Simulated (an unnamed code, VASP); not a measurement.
**Two plane-wave programs on TiSi2**

Contents of POSCAR:

```
TiSi2
1.0
    1.7642070575     -6.7554406557      0.0000000000
    1.7642070575      6.7554406557      0.0000000000
    0.0000000000      0.0000000000      3.5645615981
Ti Si
2 4
Direct
    0.8968274840      0.1031725160      0.7500000000
    0.1031725160      0.8968274840      0.2500000000
    0.5583048681      0.4416951319      0.7500000000
    0.4416951319      0.5583048681      0.2500000000
    0.2498114840      0.7501885160      0.7500000000
    0.7501885160      0.2498114840      0.2500000000
```

INCAR.step1

```
ALGO = Normal
EDIFF = 1E-5
ENCUT = 550
GGA = PE
GGA_COMPAT = F
ISMEAR = 0
KPAR = 4
LASPH = T
LCHARG = F
LREAL = F
LWAVE = T
NBANDS = 29
NELM = 120
PREC = Accurate
SIGMA = 0.15
```

INCAR.step2

```
ALGO = Normal
EDIFF = 1E-6
ENCUT = 550
GGA_COMPAT = F
ISIF = 2
ISMEAR = 0
ISTART = 1
KPAR = 4
LASPH = T
LCHARG = F
LMIXTAU = T
LREAL = F
LWAVE = F
METAGGA = R2SCAN
NBANDS = 29
NELM = 120
PREC = Accurate
SIGMA = 0.15
```

Contents of KPOINTS:

```
k-points
0
Gamma
  14 14 14
```

Input for the unnamed code:

```yaml
crystal:
  lattice:
    - [1.7642070575, -6.7554406557, 0.0]
    - [1.7642070575, 6.7554406557, 0.0]
    - [0.0, 0.0, 3.5645615981]
  atoms:
    - { symbol: Ti, position: [0.896827484, 0.103172516, 0.75] }
    - { symbol: Ti, position: [0.103172516, 0.896827484, 0.25] }
    - { symbol: Si, position: [0.5583048681, 0.4416951319, 0.75] }
    - { symbol: Si, position: [0.4416951319, 0.5583048681, 0.25] }
    - { symbol: Si, position: [0.249811484, 0.750188516, 0.75] }
    - { symbol: Si, position: [0.750188516, 0.249811484, 0.25] }
basis:
  ecutwfc: 500
kpoints:
  mp_grid: { grid: [14, 14, 14] }
hamiltonian:
  xc: r2scan
scf:
  occupations: { method: gaussian, width: 0.15 }
output:
  forces: true
  stress: true
  eigenvalues: true
  write_density: true
  write_potential: true
  elf: true
  volumetric_format: npy
```

Alike in both runs: task single point; functional r2SCAN; k mesh 14 × 14 × 14; occupations gaussian, width 0.15 eV; no spin polarisation.

|  | VASP | unnamed code |
| --- | --- | --- |
| version | VASP 6.6.1 | unnamed code |
| potentials or method | VASP PAW PBE potentials, release 64 (Ti_sv, Si) | scalar-relativistic, plane waves, PAW |
| plane-wave cutoff (eV) | 550 | 500 |
| valence electrons in the cell | 40 | 40 |

```csv
,VASP,unnamed code,unnamed code less VASP
gap on the k mesh at the Fermi level (eV),none,none,-
pressure (GPa),0.3,0.0,-0.29
"traceless stress, the component that is largest in VASP (GPa)",0.16,0.05,-0.104
rms of the force components (eV/Å),0.004,0.005,+0.0013
```

VASP's potentials were made for PBE, not for r2SCAN. Atom by atom the forces differ by 0.006 eV/Å (rms over components). A gap of «none» marks a metal or a gap that the smearing closes. With one functional, cell and mesh, what is left measures potentials, basis and numerics.

Run times:

|  | unnamed code | VASP |
| --- | --- | --- |
| wall time | 294 s | not given |
| run on | 1 thread | 4 cores (one MPI rank each) |
| processor | Intel Xeon at 2.5 GHz (Skylake/Cascade Lake) | Intel Xeon 6975P-C (Granite Rapids) |
| launch command | `dft run input.yaml --threads 1 --pin off --max-ram 2560MiB --backend cpu --events-out ev --progress --plain --runs-dir out` | `mpirun -np 4 vasp_std > vasp.out` |

Each time is that of a single run on a shared host, so it is rough. A run may also have computed things that aren't shown. The unnamed code was a development build. These times show the scale of the cost.
